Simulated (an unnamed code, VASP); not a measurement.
# SiGe in VASP and in the unnamed code

```
Si Ge
1.0
     4.33424    0.00000    0.00000
    -2.16712    3.75356    0.00000
     0.00000    0.00000    4.53155
Si Ge
1 1
Cartesian
  0.0000 2.5024 2.2658
  0.0000 0.0000 2.2658
```

Alike in both runs: task single point; functional r2SCAN; k mesh 9 × 9 × 8; occupations gaussian, width 0.1 eV; collinear spin.

```csv
,VASP,unnamed code
version,VASP 6.6.1,unnamed code
potentials or method,"VASP PAW PBE potentials, release 64 (Si, Ge_d)","scalar-relativistic, plane waves, PAW"
plane-wave cutoff (eV),450,500
valence electrons in the cell,18,18
```

|  | VASP | unnamed code | unnamed code less VASP |
| --- | --- | --- | --- |
| gap on the k mesh at the Fermi level (eV) | none | none | - |
| net moment per atom (μB) | 0.00 | 0.00 | 0.000 |

VASP's potentials were made for PBE, not for r2SCAN. A gap of «none» marks a metal or a gap that the smearing closes. The unnamed code's warnings: seeded moment not kept, stability check not made.

How long it took:

- unnamed code: 174 s of wall time on 1 thread of an Arm Neoverse N1, started by `dft run input.yaml --threads 1 --pin off --max-ram 2560MiB --backend cpu --events-out ev --progress --plain --runs-dir out`.

Each run was timed once on a shared host, so it is rough. A run may also have computed things that aren't shown. The unnamed code was a development build. These times show the scale of the cost.
